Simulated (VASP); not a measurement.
# Ge (R-3m) in VASP: single point with PBE

Aim: the single point of Ge with PBE.

Everything below comes from runs of VASP 6.6.1. Logs are shortened: lines on timing, memory, paths and dates and some standing lists are left out, and cuts for length are marked.

**1. The cell of the first run**

The structure is trigonal, space group R-3m (No. 166). Conventional cell: a = 3.481 Å, b = 3.481 Å, c = 37.421 Å, α = 90.00°, β = 90.00°, γ = 120.00°. Within 3.5 Å of Ge (site symmetry -3m) lie 14 Ge at 2.56 to 3.48 Å. Ge (site symmetry -3m) has 6 Ge at 2.52 Å within 3.3 Å. Within 3.3 Å of Ge (site symmetry 3m) lie 7 Ge at 2.51 to 3.20 Å. Within 3.3 Å of Ge (site symmetry 3m) lie 6 Ge at 2.51 to 2.52 Å. Ge (site symmetry 3m) has 12 Ge at 2.56 to 3.48 Å within 3.5 Å.

The cell was generated, and may not be a known phase.

**2. Single point, PBE**

INCAR reads:

```
ALGO = Normal
EDIFF = 1E-6
ENCUT = 620
GGA = PE
GGA_COMPAT = False
ISIF = 2
ISMEAR = 0
KPAR = 8
LASPH = True
LCHARG = False
LREAL = False
LWAVE = False
NBANDS = 66
NELM = 120
PREC = Accurate
SIGMA = 0.1
```

KPOINTS reads:

```
k-points
0
Gamma
  6 6 6
```

POSCAR reads:

```
Ge
1.0
    1.7405923900      1.0049314900     12.4737233900
   -1.7405923900      1.0049314900     12.4737233900
    0.0000000000     -2.0098629700     12.4737233900
Ge
8
Direct
    0.0000000000      0.0000000000      0.0000000000
    0.5000000000      0.5000000000      0.5000000000
    0.9143689900      0.9143689900      0.9143689900
    0.0856310100      0.0856310100      0.0856310100
    0.7925329800      0.7925329800      0.7925329800
    0.2074670200      0.2074670200      0.2074670200
    0.6241740000      0.6241740000      0.6241740000
    0.3758260000      0.3758260000      0.3758260000
```

Potentials or basis: VASP PAW PBE potentials, release 64 (Ge_d).

The run is started by

```console
cat potpaw_PBE.64/Ge_d/POTCAR > POTCAR
mpirun -np 8 vasp_std > vasp.out
```

OUTCAR:

```text
EDIFF = 1E-6
   ENCUT = 620
   GGA = PE
   ISIF = 2
   ISMEAR = 0
   LASPH = True
   LREAL = False
   NELM = 120
   PREC = Accurate

 ion  position               nearest neighbor table
   1  0.000  0.000  0.000-   7 2.56   7 2.56   8 2.56   8 2.56   7 2.56   8 2.56
   2  0.500  0.500  0.500-   6 2.52   6 2.52   5 2.52   5 2.52   6 2.52   5 2.52
   3  0.914  0.914  0.914-   6 2.51   6 2.51   6 2.51   7 2.58   7 2.58   7 2.58
   4  0.086  0.086  0.086-   5 2.51   5 2.51   5 2.51   8 2.58   8 2.58   8 2.58
   5  0.793  0.793  0.793-   4 2.51   4 2.51   4 2.51   2 2.52   2 2.52   2 2.52
   6  0.207  0.207  0.207-   3 2.51   3 2.51   3 2.51   2 2.52   2 2.52   2 2.52
   7  0.624  0.624  0.624-   1 2.56   1 2.56   1 2.56   3 2.58   3 2.58   3 2.58
   8  0.376  0.376  0.376-   1 2.56   1 2.56   1 2.56   4 2.58   4 2.58   4 2.58

  LATTYP: Found a trigonal (rhomboedric) cell.
 ALAT       =    12.6346082004
 COS(alpha) =     0.9620422379

  Lattice vectors:

 A1 = (   1.7405923900,   1.0049314900,  12.4737233900)
 A2 = (  -1.7405923900,   1.0049314900,  12.4737233900)
 A3 = (   0.0000000000,  -2.0098629700,  12.4737233900)

Analysis of symmetry for initial positions (statically):
=====================================================================
 Subroutine PRICEL returns:
 Original cell was already a primitive cell.

 Routine SETGRP: Setting up the symmetry group for a
 trigonal (rhombohedral) supercell.

 Subroutine GETGRP returns: Found 12 space group operations
 (whereof 12 operations were pure point group operations)
 out of a pool of 12 trial point group operations.

The static configuration has the point symmetry D_3d.

Analysis of symmetry for dynamics (positions and initial velocities):
=====================================================================
 Subroutine PRICEL returns:
 Original cell was already a primitive cell.

 Routine SETGRP: Setting up the symmetry group for a
 trigonal (rhombohedral) supercell.

 Subroutine GETGRP returns: Found 12 space group operations
 (whereof 12 operations were pure point group operations)
 out of a pool of 12 trial point group operations.

The dynamic configuration has the point symmetry D_3d.

 Subroutine INISYM returns: Found 12 space group operations
 (whereof 12 operations are pure point group operations),
 and found     1 'primitive' translations

[... 110 lines left out ...]
   IBRION =     -1    ionic relax: 0-MD 1-quasi-New 2-CG
   NFREE  =      0    steps in history (QN), initial steepest desc. (CG)
   ISIF   =      2    stress and relaxation
   ISYM   =      2    0-nonsym 1-usesym 2-fastsym
   POTIM  = 0.5000    time-step for ionic-motion
   TEBEG  =    0.0;   TEEND  =   0.0 temperature during run
   PSTRESS=    0.0 pullay stress
   NELECT =     112.0000    total number of electrons
   NUPDOWN=      -1.0000    fix difference up-down
   EMIN   =  10.00;   EMAX   =-10.00  energy-range for DOS
   EFERMI =   0.00;   METHOD = LEGACY
   ISMEAR =     0;   SIGMA  =   0.10  broadening in eV -4-tet -1-fermi 0-gaus
   EFERMI_NEDOS =   21; number of points for ismear=-14 and -15
   IALGO  =     38    algorithm
   IMIX   =      4    mixing-type and parameters
     AMIX     =   0.40;   BMIX     =  1.00
     AMIX_MAG =   1.60;   BMIX_MAG =  1.00
  volume/ion in A,a.u.               =      16.36       110.43
  Fermi-wavevector in a.u.,A,eV,Ry     =   1.554130  2.936879 32.862404  2.415319
  Thomas-Fermi vector in A             =   2.658260
   LORBIT       =      0    0 simple, 1 ext, 2 COOP (PROOUT), +10 PAW based schemes
   GGA     = PE    functional components
   LHFCALC =     F    Hartree Fock is set to
   AEXX    =    0.0000 exact exchange contribution
   IVDW    =     0    specifies the selected vdW correction
   LEPSILON=     F    determine dielectric tensor
   LRPA    =     F    only Hartree local field effects (RPA)
 non-spin polarized calculation
 Gauss-broadening in eV      SIGMA  =   0.10
  energy-cutoff  :      620.00
  volume of cell :      130.91
 maximum number of plane-waves:      4615
 NGX is ok and might be reduce to   108

 number of electron     111.9999990 magnetization

 Free energy of the ion-electron system (eV)
  ---------------------------------------------------
  ext. energy  EPLUGINS =         0.00000000
  ---------------------------------------------------
  free energy    TOTEN  =       -32.36823410 eV

  energy without entropy =      -32.35374780  energy(sigma->0) =      -32.36099095

 E-fermi :   8.1496     XC(G=0): -11.9103

 val. band max:        8.1325264807   @ k =   0.5000   0.5000   0.1667
 cond. band min:       8.1547626620   @ k =  -0.3333   0.3333   0.1667
 fundamental gap:      0.0222361813
 Fermi energy:         8.1496187843

 k-point     1 :       0.0000    0.0000    0.0000
  band No.  band energies     occupation
      1     -16.7680      2.00000
      2     -16.7680      2.00000
      3     -16.6834      2.00000
      4     -16.6834      2.00000
      5     -16.6670      2.00000
      6     -16.6670      2.00000
[... 1645 lines left out ...]
     65      13.5788      0.00000
     66      14.0650      0.00000

 [... further k-points ...]

------------------------ aborting loop because EDIFF is reached ----------------------------------------

  FORCE on cell =-STRESS in cart. coord.  units (eV):
  Direction    XX          YY          ZZ          XY          YZ          ZX
  --------------------------------------------------------------------------------------
  -------------------------------------------------------------------------------------
  Total       17.7572444     17.7572444     17.7940489      0.0000000      0.0000000      0.0000000
  in kB      217.3227841    217.3227849    217.7732174      0.0000000      0.0000001      0.0000000
  external PRESSURE =     217.4729288 kB  Pullay stress =       0.0000000 kB

 VOLUME and BASIS-vectors are now :
 -----------------------------------------------------------------------------
  energy-cutoff  :      620.00
  volume of cell :      130.91
      direct lattice vectors                 reciprocal lattice vectors
     1.740592390  1.004931490 12.473723390     0.287258524  0.165848786  0.026722841
    -1.740592390  1.004931490 12.473723390    -0.287258524  0.165848786  0.026722841
     0.000000000 -2.009862970 12.473723390     0.000000000 -0.331697571  0.026722842

 POSITION                                       TOTAL-FORCE (eV/Angst)
 -----------------------------------------------------------------------------------
      0.00000      0.00000      0.00000        -0.000000     -0.000000     -0.000000
      0.00000      0.00000     18.71059         0.000000     -0.000000      0.000000
      0.00000      0.00000     34.21676        -0.000000      0.000000      0.530629
      0.00000      0.00000      3.20441        -0.000000     -0.000000     -0.530629
      0.00000      0.00000     29.65751        -0.000000      0.000000      0.115707
      0.00000      0.00000      7.76366        -0.000000     -0.000000     -0.115707
      0.00000      0.00000     23.35732        -0.000000     -0.000000     -0.166132
      0.00000      0.00000     14.06385        -0.000000      0.000000      0.166132
 -----------------------------------------------------------------------------------
    total drift:                               -0.000000     -0.000000     -0.000000

  FREE ENERGIE OF THE ION-ELECTRON SYSTEM (eV)
  ---------------------------------------------------
  free  energy   TOTEN  =       -32.3682340995 eV

  energy  without entropy=      -32.3537477959  energy(sigma->0) =      -32.36099095
```

OSZICAR:

```text
N       E                     dE             d eps       ncg     rms          rms(c)
DAV:   1     0.147117999094E+04    0.14712E+04   -0.52968E+04  4892   0.566E+03
DAV:   2     0.272897643404E+03   -0.11983E+04   -0.11646E+04  4224   0.124E+03
DAV:   3    -0.185245694713E+01   -0.27475E+03   -0.26369E+03  4312   0.305E+02
DAV:   4    -0.312897008703E+02   -0.29437E+02   -0.28098E+02  4884   0.102E+02
DAV:   5    -0.324758785173E+02   -0.11862E+01   -0.11722E+01  4768   0.225E+01    0.572E+00
DAV:   6    -0.324108944665E+02    0.64984E-01   -0.34518E-01  7552   0.104E+01    0.318E+00
DAV:   7    -0.323773771501E+02    0.33517E-01   -0.17794E-01  5954   0.160E+01    0.686E-01
DAV:   8    -0.323649393351E+02    0.12438E-01   -0.82982E-02  5808   0.829E+00    0.198E-01
DAV:   9    -0.323676568850E+02   -0.27175E-02   -0.40350E-02  5296   0.282E+00    0.148E-01
DAV:  10    -0.323680919502E+02   -0.43507E-03   -0.61299E-03  4854   0.148E+00    0.846E-02
DAV:  11    -0.323682396502E+02   -0.14770E-03   -0.97166E-04  4672   0.732E-01    0.360E-02
DAV:  12    -0.323682238875E+02    0.15763E-04   -0.46978E-04  5056   0.621E-01    0.239E-02
DAV:  13    -0.323682260492E+02   -0.21617E-05   -0.94622E-05  7160   0.260E-01    0.774E-03
DAV:  14    -0.323682340090E+02   -0.79598E-05   -0.94315E-05  4720   0.110E-01    0.482E-03
DAV:  15    -0.323682340995E+02   -0.90517E-07   -0.68486E-06  4164   0.479E-02
   1 F= -.32368234E+02 E0= -.32360991E+02  d E =-.144863E-01
```

stdout:

```text
POSCAR found type information on POSCAR Ge
 POSCAR found :  1 types and       8 ions
 scaLAPACK will be used
 -----------------------------------------------------------------------------
|                                                                             |
|           W    W    AA    RRRRR   N    N  II  N    N   GGGG   !!!           |
|           W    W   A  A   R    R  NN   N  II  NN   N  G    G  !!!           |
|           W    W  A    A  R    R  N N  N  II  N N  N  G       !!!           |
|           W WW W  AAAAAA  RRRRR   N  N N  II  N  N N  G  GGG   !            |
|           WW  WW  A    A  R   R   N   NN  II  N   NN  G    G                |
|           W    W  A    A  R    R  N    N  II  N    N   GGGG   !!!           |
|                                                                             |
|     For optimal performance we recommend to set                             |
|     This setting can greatly improve the performance of VASP for DFT.       |
|     The default, NCORE=1 might be grossly inefficient on modern             |
|     multi-core architectures or massively parallel machines. Do your        |
|     Unfortunately you need to use the default for GW and RPA                |
|     calculations (for HF NCORE is supported but not extensively tested      |
|     yet).                                                                   |
|                                                                             |
 -----------------------------------------------------------------------------

 LDA part: xc-table for (Slater+PW92), standard interpolation
 POSCAR, INCAR and KPOINTS ok, starting setup
 FFT: planning ... GRIDC
 FFT: planning ... GRID_SOFT
 FFT: planning ... GRID
 WAVECAR not read
 entering main loop
```

Wall time 25 min (8 MPI ranks of AMD EPYC 7R13 (Zen 3), shared host); peak memory 2 GiB.

What came out:

```
Free energy            : -32.3682 eV
Pressure               : 21.7 GPa
Largest force          : 0.531 eV/Å
Band gap on the k mesh : zero (bands 56 and 57 overlap by 3.65 eV)
```

Forces on the atoms (eV/Å):
```
Ge   0.000  0.000  0.000
Ge   0.000  0.000  0.000
Ge   0.000  0.000  0.531
Ge   0.000  0.000 -0.531
Ge   0.000  0.000  0.116
Ge   0.000  0.000 -0.116
Ge   0.000  0.000 -0.166
Ge   0.000  0.000  0.166
```

Caveat: the cell stands under pressure.

The gap in the log of VASP goes by the Fermi energy; the results here count the filled bands.